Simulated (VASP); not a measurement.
Runs of VASP 6.6.1 on FeO. Symmetry: R-3m, No. 166, trigonal system. The conventional cell has a = 3.038 Å, b = 3.038 Å, c = 7.559 Å, α = 90.00°, β = 90.00°, γ = 120.00°. Within 2.9 Å of Fe (site symmetry -3m) lie 6 O at 2.16 Å. O (site symmetry -3m) has 6 Fe at 2.16 Å within 2.9 Å. 

```csv
spin,fixed moment (μB),pressure (GPa),moment (μB)
"collinear, zero start",0.0,(b),0.00
"collinear, ferromagnetic start",2.1,-27.5,2.10
"collinear, ferromagnetic start",2.8,-22.5,2.80
"collinear, ferromagnetic start",4.2,(a),4.20
"collinear, ferromagnetic start",1.4,-31.5,1.40
```

Alike in all rows: task single point; level PBEsol; potentials or basis VASP PAW PBE potentials, release 64 (Fe, O); cell as given; k mesh 8 × 8 × 8; cutoff (eV) 600; smearing methfessel-paxton 0.1 eV.

**Question.** Estimate the missing entries.

**Answer.** (a) -4.9; (b) -35.0.

Caveats: the cell stands under tension; the PAW data sets were made with another functional, which shifts forces and pressure a little; the total moment is fixed, so each spin has its own Fermi level and the state may be an excited one (at least some runs); a cell with one magnetic atom can't hold antiferromagnetic order, which such compounds often take (at least some runs); the total moment is fixed, so each spin has its own Fermi level (at least some runs).

Run times: 5 timed runs behind this (PBEsol single point; inputs of 2 atoms) took 74 to 90 s of wall time each (median 76 s), on one MPI rank of Intel Xeon Platinum 8275CL (Skylake/Cascade Lake). Launch command: `mpirun -np 1 vasp_std > vasp.out`. The hosts were shared with other jobs.
